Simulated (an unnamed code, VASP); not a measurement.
**Hf2Si in VASP and in the unnamed code**

Contents of INCAR:

```
SYSTEM = Hf2Si
PREC = Accurate
ENCUT = 520
EDIFF = 1E-6
ISMEAR = 0
SIGMA = 0.3
LREAL = .FALSE.
LASPH = .TRUE.
NELM = 80
ALGO = Fast
ISIF = 2
LWAVE = .FALSE.
LCHARG = .FALSE.
GGA = PS
NBANDS = 33
```

KPOINTS

```
Automatic mesh
0
G
  10 10 10
  0 0 0
```

Contents of POSCAR:

```
Hf2Si
1.0
   -3.2753522240      3.2753522240      2.5828233930
    3.2753522240     -3.2753522240      2.5828233930
    3.2753522240      3.2753522240     -2.5828233930
Hf Si
4 2
Direct
    0.8435136200      0.6564863800      0.5000000000
    0.3435136200      0.8435136200      0.1870272400
    0.1564863800      0.3435136200      0.5000000000
    0.6564863800      0.1564863800      0.8129727600
    0.7500000000      0.7500000000      0.0000000000
    0.2500000000      0.2500000000      0.0000000000
```

Input for the unnamed code:

```yaml
crystal:
  lattice:
    - [-3.275352224, 3.275352224, 2.582823393]
    - [3.275352224, -3.275352224, 2.582823393]
    - [3.275352224, 3.275352224, -2.582823393]
  atoms:
    - { symbol: Hf, position: [0.84351362, 0.65648638, 0.5] }
    - { symbol: Hf, position: [0.34351362, 0.84351362, 0.18702724] }
    - { symbol: Hf, position: [0.15648638, 0.34351362, 0.5] }
    - { symbol: Hf, position: [0.65648638, 0.15648638, 0.81297276] }
    - { symbol: Si, position: [0.75, 0.75, 0.0] }
    - { symbol: Si, position: [0.25, 0.25, 0.0] }
basis:
  ecutwfc: 420
kpoints:
  mp_grid: { grid: [10, 10, 10] }
hamiltonian:
  xc: pbesol
scf:
  occupations: { method: gaussian, width: 0.3 }
output:
  forces: true
  stress: true
  eigenvalues: true
```

Alike in both runs: task single point; functional PBEsol; k mesh 10 × 10 × 10; occupations gaussian, width 0.3 eV; no spin polarisation.

```csv
,VASP,unnamed code
version,VASP 6.6.1,unnamed code
potentials or method,"VASP PAW PBE potentials, release 64 (Hf_pv, Si)","scalar-relativistic, plane waves, PAW"
plane-wave cutoff (eV),520,420
valence electrons in the cell,48,112
```

```tsv
	VASP	unnamed code	unnamed code less VASP
gap on the k mesh at the Fermi level (eV)	none	none	-
pressure (GPa)	-2.5	-2.3	+0.19
traceless stress, the component that is largest in VASP (GPa)	0.33	0.35	+0.021
rms of the force components (eV/Å)	0.034	0.038	+0.0044
```

VASP's potentials were made for PBE, not for PBEsol. Atom by atom the forces differ by 0.004 eV/Å (rms over components). A gap of «none» marks a metal or a gap that the smearing closes. VASP's potentials hold 48 valence electrons a cell and the unnamed code's 112, so a difference there can come from the potentials and not from the codes.

Spin-orbit coupling is off throughout.

Cost of the runs:

- unnamed code: 51 s of wall time on 1 thread of an Intel Xeon at 2.7 GHz, started by `dft run input.yaml --threads 1 --pin off --max-ram 2560MiB --backend cpu --events-out ev --progress --plain --runs-dir out`.

Each time is that of a single run on a shared host, so it is rough. A time includes anything else that the run computed. The unnamed code was a development build.
